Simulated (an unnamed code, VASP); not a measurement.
# SiRu: VASP beside the unnamed code

INCAR

```
SYSTEM = SiRu
PREC = Accurate
ENCUT = 500
EDIFF = 1E-6
ISMEAR = -1
SIGMA = 0.05
LREAL = .FALSE.
LASPH = .TRUE.
NELM = 120
ALGO = Normal
ISIF = 2
LWAVE = .FALSE.
LCHARG = .FALSE.
NBANDS = 16
GGA_COMPAT = .FALSE.
```

The input KPOINTS:

```
regular mesh
0
G
  9 9 9
  0 0 0
```

The input POSCAR:

```
SiRu
1.0
    2.8565946303      0.0000000000      0.0000000000
    0.0000000000      2.8565946303      0.0000000000
    0.0000000000      0.0000000000      2.8565946303
Ru Si
1 1
Direct
    0.0000000000      0.0000000000      0.0000000000
    0.5000000000      0.5000000000      0.5000000000
```

input.yaml

```yaml
crystal:
  lattice:
    - [2.8565946303, 0.0, 0.0]
    - [0.0, 2.8565946303, 0.0]
    - [0.0, 0.0, 2.8565946303]
  atoms:
    - { symbol: Ru, position: [0.0, 0.0, 0.0] }
    - { symbol: Si, position: [0.5, 0.5, 0.5] }
kpoints:
  mp_grid: { grid: [9, 9, 9] }
scf:
  occupations: { method: fermi_dirac, width: 0.05 }
hamiltonian:
  xc: lda
  pseudopotentials: { kind: all_electron, lapw: { basis_error: 0.001 } }
output:
  forces: true
  stress: true
  eigenvalues: true
```

Change from the starting cell: volume scaled by 0.94.

Alike in both runs: task single point; functional LDA; k mesh 9 × 9 × 9; occupations fermi-dirac, width 0.05 eV; no spin polarisation.

```csv
,VASP,unnamed code
version,VASP 6.6.1,unnamed code
potentials or method,"VASP PAW LDA potentials, release 64 (Ru_pv, Si), cutoff 500 eV","all-electron LAPW, scalar-relativistic"
```

|  | VASP | unnamed code | unnamed code less VASP |
| --- | --- | --- | --- |
| gap on the k mesh at the Fermi level (eV) | none | none | - |
| pressure (GPa) | 13.4 | 12.6 | -0.86 |

LDA's correlation is that of Perdew and Zunger in VASP and of Perdew and Wang (1992) in the unnamed code. A gap of «none» marks a metal or a gap that the smearing closes. The unnamed code ran all-electron here, and VASP with PAW potentials.

Cost of the runs:

|  | VASP | unnamed code |
| --- | --- | --- |
| wall time | not given | 19 s |
| run on | 1 core | 1 thread |
| processor | AMD EPYC 7R43 (Zen 3) | Intel Xeon at 2.5 GHz (Skylake/Cascade Lake) |
| launch command | `mpirun -np 1 vasp_std > vasp.out` | `dft run input.yaml --threads 1 --pin off --max-ram 3072MiB --backend cpu --events-out ev --progress --plain --runs-dir out` |

Each time is that of a single run on a shared host, so it is rough. A time includes anything else that the run computed. The unnamed code was a development build.
